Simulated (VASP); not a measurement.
# Ni (Fm-3m) in VASP: further runs

Runs on Ni. Level: HSE06. Tasks: single point.

Everything below comes from runs of VASP 6.6.1. Logs are shortened: lines on timing, memory, paths and dates and some standing lists are left out, and cuts for length are marked.

## Step 1: The cell of the first run

Symmetry: Fm-3m, No. 225, cubic system. The conventional cell has a = 3.486 Å, b = 3.486 Å, c = 3.486 Å, α = 90.00°, β = 90.00°, γ = 90.00°. Within 3.3 Å of Ni (site symmetry m-3m) lie 12 Ni at 2.47 Å.

## Step 2: Single point, HSE06

File POSCAR:

```
Ni
1.0
    0.0000000000      1.7432211216      1.7432211216
    1.7432211216      0.0000000000      1.7432211216
    1.7432211216      1.7432211216      0.0000000000
Ni
1
Direct
    0.0000000000      0.0000000000      0.0000000000
```

File INCAR.step1:

```
PREC = Accurate
ENCUT = 510
EDIFF = 1E-5
ISMEAR = -1
SIGMA = 0.1
LREAL = F
LASPH = T
NELM = 120
ALGO = Normal
ISIF = 2
LWAVE = T
LCHARG = F
NBANDS = 15
GGA = PE
GGA_COMPAT = F
```

File INCAR.step2:

```
PREC = Accurate
ENCUT = 510
EDIFF = 1E-6
ISMEAR = -1
SIGMA = 0.1
LREAL = F
LASPH = T
NELM = 120
ALGO = Normal
ISIF = 2
LWAVE = F
LCHARG = F
GGA = PE
LHFCALC = T
HFSCREEN = 0.2079
PRECFOCK = Normal
NBANDS = 15
ISTART = 1
GGA_COMPAT = F
```

File KPOINTS:

```
Automatic mesh
0
Gamma
  6 6 6
```

Potentials or basis: VASP PAW PBE potentials, release 64 (Ni_sv_GW).

On the command line:

```
$ cat potpaw_PBE.64/Ni_sv_GW/POTCAR > POTCAR
$ cp INCAR.step1 INCAR
$ mpirun -np 1 vasp_std > vasp.out
$ cp INCAR.step2 INCAR
$ mpirun -np 1 vasp_std > vasp.out
```

OUTCAR:

```text
PREC = Accurate
   ENCUT = 510
   EDIFF = 1E-6
   ISMEAR = -1
   LREAL = F
   LASPH = T
   NELM = 120
   ISIF = 2
   GGA = PE
   LHFCALC = T
   HFSCREEN = 0.2079
   PRECFOCK = Normal
   ISTART = 1

 ion  position               nearest neighbor table
   1  0.000  0.000  0.000-

  LATTYP: Found a face centered cubic cell.
 ALAT       =     3.4864422432

  Lattice vectors:

 A1 = (   0.0000000000,   1.7432211216,   1.7432211216)
 A2 = (   1.7432211216,   0.0000000000,   1.7432211216)
 A3 = (   1.7432211216,   1.7432211216,   0.0000000000)

Analysis of symmetry for initial positions (statically):
=====================================================================
 Subroutine PRICEL returns:
 Original cell was already a primitive cell.

 Routine SETGRP: Setting up the symmetry group for a
 face centered cubic supercell.

 Subroutine GETGRP returns: Found 48 space group operations
 (whereof 48 operations were pure point group operations)
 out of a pool of 48 trial point group operations.

The static configuration has the point symmetry O_h .

Analysis of symmetry for dynamics (positions and initial velocities):
=====================================================================
 Subroutine PRICEL returns:
 Original cell was already a primitive cell.

 Routine SETGRP: Setting up the symmetry group for a
 face centered cubic supercell.

 Subroutine GETGRP returns: Found 48 space group operations
 (whereof 48 operations were pure point group operations)
 out of a pool of 48 trial point group operations.

The dynamic configuration has the point symmetry O_h .

 Subroutine INISYM returns: Found 48 space group operations
 (whereof 48 operations are pure point group operations),
 and found     1 'primitive' translations

----------------------------------------------------------------------------------------

                                     Primitive cell

  volume of cell :      10.5947

  direct lattice vectors                    reciprocal lattice vectors
     0.000000000  1.743221122  1.743221122    -0.286825345  0.286825345  0.286825345
     1.743221122  0.000000000  1.743221122     0.286825345 -0.286825345  0.286825345
     1.743221122  1.743221122  0.000000000     0.286825345  0.286825345 -0.286825345

  length of vectors
     2.465286952  2.465286952  2.465286952     0.496796071  0.496796071  0.496796071

  position of ions in fractional coordinates (direct lattice)
[... 82 lines left out ...]
   EFERMI =   0.00;   METHOD = LEGACY
   ISMEAR =    -1;   SIGMA  =   0.10  broadening in eV -4-tet -1-fermi 0-gaus
   EFERMI_NEDOS =   21; number of points for ismear=-14 and -15
   IALGO  =     38    algorithm
   IMIX   =      1    mixing-type and parameters
     AMIX     =   0.40;   BMIX     =  1.00
     AMIX_MAG =   1.60;   BMIX_MAG =  1.00
  volume/ion in A,a.u.               =      10.59        71.50
  Fermi-wavevector in a.u.,A,eV,Ry     =   1.953454  3.691493 51.919594  3.815983
  Thomas-Fermi vector in A             =   2.980269
   LORBIT       =      0    0 simple, 1 ext, 2 COOP (PROOUT), +10 PAW based schemes
   GGA     = PE    functional components
   LHFCALC =     T    Hartree Fock is set to
   PRECFOCK=normal    Normal, Fast or Accurate (Low or Medium for compatibility)
   ENCUT4O =  -1.0   cutoff for four orbital integrals eV
   NKREDX  =     1    reduce k-point grid by
   NKREDY  =     1    reduce k-point grid by
   NKREDZ  =     1    reduce k-point grid by
   AEXX    =    0.2500 exact exchange contribution
   HFSCREEN=    0.2079 screening length (either q_TF or 0.3 A-1)
   HFSCREENC=   0.2079 screening length for correlation (either q_TF or 0.3 A-1)
   ENCUTFOCK=  -1.0 apply spherical cutoff to Coloumb kernel
   IVDW    =     0    specifies the selected vdW correction
   LEPSILON=     F    determine dielectric tensor
   LRPA    =     F    only Hartree local field effects (RPA)
 non-spin polarized calculation
  energy-cutoff  :      510.00
  volume of cell :       10.59
 maximum number of plane-waves:       291
  NGX = 14; NGY = 14; NGZ = 14

 number of electron      18.0000006 magnetization

 Free energy of the ion-electron system (eV)
  ---------------------------------------------------
  ext. energy  EPLUGINS =         0.00000000
  ---------------------------------------------------
  free energy    TOTEN  =        -5.21635897 eV

  energy without entropy =       -5.16796366  energy(sigma->0) =       -5.19216131

 E-fermi :   7.1335     XC(G=0): -11.3102

 val. band max:        7.0518246283   @ k =   0.5000   0.1667   0.0000
 cond. band min:       7.1970344333   @ k =  -0.3333   0.3333   0.1667
 fundamental gap:      0.1452098050
 Fermi energy:         7.1335066870

 k-point     1 :       0.0000    0.0000    0.0000
  band No.  band energies     occupation
      1    -101.1654      2.00000
      2     -59.8013      2.00000
      3     -59.8013      2.00000
      4     -59.8013      2.00000
      5      -2.3971      2.00000
      6       4.7227      2.00000
      7       4.7227      2.00000
      8       4.7228      2.00000
      9       5.4923      2.00000
     10       5.4923      2.00000
     11      32.7049      0.00000
     12      37.2673      0.00000
     13      37.2673      0.00000
     14      37.2673      0.00000
[... 257 lines left out ...]
      2     -60.0412      2.00000
      3     -59.9583      2.00000
      4     -59.9187      2.00000
      5       2.3848      2.00000
      6       3.2481      2.00000
      7       5.2275      2.00000
      8       5.7860      2.00000
      9       7.6288      0.01403
     10      14.2600      0.00000
     11      18.8199      0.00000
     12      19.6864      0.00000
     13      21.4318      0.00000
     14      35.4843      0.00000
     15      39.4240      0.00000

------------------------ aborting loop because EDIFF is reached ----------------------------------------

  FORCE on cell =-STRESS in cart. coord.  units (eV):
  Direction    XX          YY          ZZ          XY          YZ          ZX
  --------------------------------------------------------------------------------------
  -------------------------------------------------------------------------------------
  Total       -0.4901521     -0.4901521     -0.4901521      0.0000000      0.0000000      0.0000000
  in kB      -74.1231735    -74.1231735    -74.1231735      0.0000000      0.0000000      0.0000000
  external PRESSURE =     -74.1231735 kB  Pullay stress =       0.0000000 kB

 VOLUME and BASIS-vectors are now :
 -----------------------------------------------------------------------------
  energy-cutoff  :      510.00
  volume of cell :       10.59
      direct lattice vectors                 reciprocal lattice vectors
     0.000000000  1.743221122  1.743221122    -0.286825345  0.286825345  0.286825345
     1.743221122  0.000000000  1.743221122     0.286825345 -0.286825345  0.286825345
     1.743221122  1.743221122  0.000000000     0.286825345  0.286825345 -0.286825345

 POSITION                                       TOTAL-FORCE (eV/Angst)
 -----------------------------------------------------------------------------------
      0.00000      0.00000      0.00000         0.000000      0.000000      0.000000
 -----------------------------------------------------------------------------------
    total drift:                               -0.000003     -0.000002      0.000001

  FREE ENERGIE OF THE ION-ELECTRON SYSTEM (eV)
  ---------------------------------------------------
  free  energy   TOTEN  =        -5.2163589715 eV

  energy  without entropy=       -5.1679636580  energy(sigma->0) =       -5.19216131
```

Wall time 9.4 min (1 thread of Intel Xeon Platinum 8488C (Sapphire Rapids), shared host); peak memory 0.23 GiB.

Results:

```yaml
Free_energy: -5.2164 eV
Pressure: -7.4 GPa
Band_gap_on_the_k_mesh: zero (bands 9 and 10 overlap by 2.14 eV)
```

Levels at points of the mesh, in eV from the Fermi level:
```csv
k point,band 7,band 8,band 9,band 10,band 11,band 12
"(0.00, 0.00, 0.00)",-2.41,-2.41,-1.64,-1.64,25.57,30.13
"(0.50, 0.00, 0.00)",-2.75,-0.16,-0.16,0.46,7.86,24.06
"(0.50, 0.50, 0.00)",-0.74,0.50,0.50,3.59,11.37,17.04
```

Caveat: the k points lie up to 0.52 Å⁻¹ apart, too coarse for converged energies and pressures of a metal; the PAW data sets were made with another functional, which shifts forces and pressure a little; the run has no spin polarisation.

## Step 3: Single point, HSE06

This run uses another cell than the first one, of 11.24 Å³/atom.

File POSCAR:

```
Ni
1.0
    0.0000000000      1.7780947537      1.7780947537
    1.7780947537      0.0000000000      1.7780947537
    1.7780947537      1.7780947537      0.0000000000
Ni
1
Direct
    0.0000000000      0.0000000000      0.0000000000
```

File INCAR.step1:

```
SYSTEM = Ni
PREC = Accurate
ENCUT = 510
EDIFF = 1E-5
ISMEAR = -1
SIGMA = 0.1
LREAL = .FALSE.
LASPH = .TRUE.
NELM = 120
ALGO = Normal
ISIF = 2
LWAVE = .TRUE.
GGA = PE
NBANDS = 15
GGA_COMPAT = .FALSE.
```

File INCAR.step2:

```
SYSTEM = Ni
PREC = Accurate
ENCUT = 510
EDIFF = 1E-6
ISMEAR = -1
SIGMA = 0.1
LREAL = .FALSE.
LASPH = .TRUE.
NELM = 120
ALGO = Normal
ISIF = 2
LWAVE = .FALSE.
LCHARG = .TRUE.
GGA = PE
LHFCALC = .TRUE.
HFSCREEN = 0.2079
PRECFOCK = Normal
LELF = .TRUE.
LVHAR = .TRUE.
ISTART = 1
NBANDS = 15
GGA_COMPAT = .FALSE.
```

File KPOINTS:

```
regular mesh
0
G
  6 6 6
  0 0 0
```

Potentials or basis: VASP PAW PBE potentials, release 64 (Ni_sv_GW).

On the command line:

```
$ cat potpaw_PBE.64/Ni_sv_GW/POTCAR > POTCAR
$ cp INCAR.step1 INCAR
$ mpirun -np 1 vasp_std > vasp.out
$ cp INCAR.step2 INCAR
$ mpirun -np 1 vasp_std > vasp.out
```

OUTCAR:

```text
SYSTEM = Ni
   PREC = Accurate
   ENCUT = 510
   EDIFF = 1E-6
   ISMEAR = -1
   LREAL = .FALSE.
   LASPH = .TRUE.
   NELM = 120
   ISIF = 2
   GGA = PE
   LHFCALC = .TRUE.
   HFSCREEN = 0.2079
   PRECFOCK = Normal
   ISTART = 1

 ion  position               nearest neighbor table
   1  0.000  0.000  0.000-

  LATTYP: Found a face centered cubic cell.
 ALAT       =     3.5561895074

  Lattice vectors:

 A1 = (   0.0000000000,   1.7780947537,   1.7780947537)
 A2 = (   1.7780947537,   0.0000000000,   1.7780947537)
 A3 = (   1.7780947537,   1.7780947537,   0.0000000000)

Analysis of symmetry for initial positions (statically):
=====================================================================
 Subroutine PRICEL returns:
 Original cell was already a primitive cell.

 Routine SETGRP: Setting up the symmetry group for a
 face centered cubic supercell.

 Subroutine GETGRP returns: Found 48 space group operations
 (whereof 48 operations were pure point group operations)
 out of a pool of 48 trial point group operations.

The static configuration has the point symmetry O_h .

Analysis of symmetry for dynamics (positions and initial velocities):
=====================================================================
 Subroutine PRICEL returns:
 Original cell was already a primitive cell.

 Routine SETGRP: Setting up the symmetry group for a
 face centered cubic supercell.

 Subroutine GETGRP returns: Found 48 space group operations
 (whereof 48 operations were pure point group operations)
 out of a pool of 48 trial point group operations.

The dynamic configuration has the point symmetry O_h .

 Subroutine INISYM returns: Found 48 space group operations
 (whereof 48 operations are pure point group operations),
 and found     1 'primitive' translations

[... 116 lines left out ...]
   HFSCREEN=    0.2079 screening length (either q_TF or 0.3 A-1)
   HFSCREENC=   0.2079 screening length for correlation (either q_TF or 0.3 A-1)
   ENCUTFOCK=  -1.0 apply spherical cutoff to Coloumb kernel
   IVDW    =     0    specifies the selected vdW correction
   LEPSILON=     F    determine dielectric tensor
   LRPA    =     F    only Hartree local field effects (RPA)
 non-spin polarized calculation
  energy-cutoff  :      510.00
  volume of cell :       11.24
 maximum number of plane-waves:       304
 NGX is ok and might be reduce to    20
  NGX = 14; NGY = 14; NGZ = 14

 number of electron      17.9999992 magnetization

 Free energy of the ion-electron system (eV)
  ---------------------------------------------------
  ext. energy  EPLUGINS =         0.00000000
  ---------------------------------------------------
  free energy    TOTEN  =        -5.18313404 eV

  energy without entropy =       -5.13238483  energy(sigma->0) =       -5.15775943

 E-fermi :   6.4050     XC(G=0): -11.0122

 val. band max:        6.3169819810   @ k =   0.5000   0.1667   0.0000
 cond. band min:       6.4706108173   @ k =  -0.3333   0.3333   0.1667
 fundamental gap:      0.1536288363
 Fermi energy:         6.4049889459

 k-point     1 :       0.0000    0.0000    0.0000
  band No.  band energies     occupation
      1    -101.7545      2.00000
      2     -60.4220      2.00000
      3     -60.4220      2.00000
      4     -60.4220      2.00000
      5      -2.6681      2.00000
      6       4.1844      2.00000
      7       4.1844      2.00000
      8       4.1844      2.00000
      9       4.8382      2.00000
     10       4.8383      2.00000
     11      31.4566      0.00000
     12      35.5747      0.00000
     13      35.5748      0.00000
     14      35.5748      0.00000
[... 257 lines left out ...]
      2     -60.6207      2.00000
      3     -60.5534      2.00000
      4     -60.5203      2.00000
      5       2.0013      2.00000
      6       2.8306      2.00000
      7       4.6662      2.00000
      8       5.1104      2.00000
      9       6.8704      0.01887
     10      13.2782      0.00000
     11      17.5937      0.00000
     12      18.4920      0.00000
     13      20.0829      0.00000
     14      33.8620      0.00000
     15      37.3629      0.00000

------------------------ aborting loop because EDIFF is reached ----------------------------------------

  FORCE on cell =-STRESS in cart. coord.  units (eV):
  Direction    XX          YY          ZZ          XY          YZ          ZX
  --------------------------------------------------------------------------------------
  -------------------------------------------------------------------------------------
  Total       -1.2184352     -1.2184352     -1.2184352      0.0000000      0.0000000      0.0000000
  in kB     -173.6274292   -173.6274292   -173.6274292      0.0000000      0.0000000      0.0000000
  external PRESSURE =    -173.6274292 kB  Pullay stress =       0.0000000 kB

 VOLUME and BASIS-vectors are now :
 -----------------------------------------------------------------------------
  energy-cutoff  :      510.00
  volume of cell :       11.24
      direct lattice vectors                 reciprocal lattice vectors
     0.000000000  1.778094754  1.778094754    -0.281199862  0.281199862  0.281199862
     1.778094754  0.000000000  1.778094754     0.281199862 -0.281199862  0.281199862
     1.778094754  1.778094754  0.000000000     0.281199862  0.281199862 -0.281199862

 POSITION                                       TOTAL-FORCE (eV/Angst)
 -----------------------------------------------------------------------------------
      0.00000      0.00000      0.00000        -0.000000     -0.000000      0.000000
 -----------------------------------------------------------------------------------
    total drift:                               -0.000001     -0.000000     -0.000001

  FREE ENERGIE OF THE ION-ELECTRON SYSTEM (eV)
  ---------------------------------------------------
  free  energy   TOTEN  =        -5.1831340375 eV

  energy  without entropy=       -5.1323848297  energy(sigma->0) =       -5.15775943
```

Run time: 7.8 min. Hardware: 1 thread of Intel Xeon 6975P-C (Granite Rapids), shared host; peak memory 0.24 GiB.

Results:

```yaml
Free_energy: -5.1831 eV
Pressure: -17.4 GPa
Band_gap_on_the_k_mesh: zero (bands 9 and 10 overlap by 2.03 eV)
```

Levels at points of the mesh, in eV from the Fermi level:
```
           k point  band 5  band 6  band 7  band 8  band 9  band 10  band 11  band 12  band 13  band 14
(0.00, 0.00, 0.00)   -9.07   -2.22   -2.22   -2.22   -1.57    -1.57    25.05    29.17    29.17    29.17
(0.50, 0.00, 0.00)   -4.79   -2.56   -2.56   -0.17   -0.17     0.58     7.40    23.56    26.44    26.44
(0.50, 0.50, 0.00)   -5.04   -4.16   -0.74    0.46    0.46     3.55    10.81    16.47    16.47    21.65
```

Caveat: the k points lie up to 0.51 Å⁻¹ apart, too coarse for converged energies and pressures of a metal; the PAW data sets were made with another functional, which shifts forces and pressure a little; the run has no spin polarisation. Spin polarisation is off, so any magnetic state and its effect on volume and gap are missing.

The gap in the log of VASP goes by the Fermi energy; the results here count the filled bands.